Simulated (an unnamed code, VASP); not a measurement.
Two plane-wave programs on CsI

```xyz
2
Lattice="0.0000 3.9051 3.9051 3.9051 0.0000 3.9051 3.9051 3.9051 0.0000" Properties=species:S:1:pos:R:3 pbc="T T T"
Cs    4.8423    2.1673    3.9480
I     8.7474    6.0724    7.8531
```

Alike in both runs: task single point; functional PBE; k mesh 4 × 4 × 4; occupations gaussian, width 0.1 eV; no spin polarisation.

|  | VASP | unnamed code |
| --- | --- | --- |
| version | VASP 6.6.1 | unnamed code |
| potentials or method | VASP PAW PBE potentials, release 64 (Cs_sv, I), cutoff 500 eV | scalar-relativistic, plane waves, PAW |
| valence electrons in the cell | 16 | 26 |

```csv
,VASP,unnamed code,unnamed code less VASP
gap on the k mesh at the Fermi level (eV),3.90,3.91,+0.010
least direct gap on the mesh (eV),3.90,3.91,+0.010
pressure (GPa),0.2,0.2,-0.02
```

With one functional, cell and mesh, what is left measures potentials, basis and numerics. VASP's potentials hold 16 valence electrons a cell and the unnamed code's 26, so a difference there can come from the potentials and not from the codes.

Neither program's run includes spin-orbit coupling.

How long it took:

|  | VASP | unnamed code |
| --- | --- | --- |
| wall time | not given | 3.7 s |
| run on | 1 core | 1 thread |
| processor | Intel Xeon Platinum 8488C (Sapphire Rapids) | not recorded |
| launch command | `mpirun -np 1 vasp_std > vasp.out` | `dft run input.yaml --threads 1 --pin off --max-ram 1331MiB --backend cpu --events-out ev --progress --plain --runs-dir out` |

Each time is that of a single run on a host shared with other jobs, which can slow it. A run may also have computed things that aren't shown. The unnamed code was a development build.
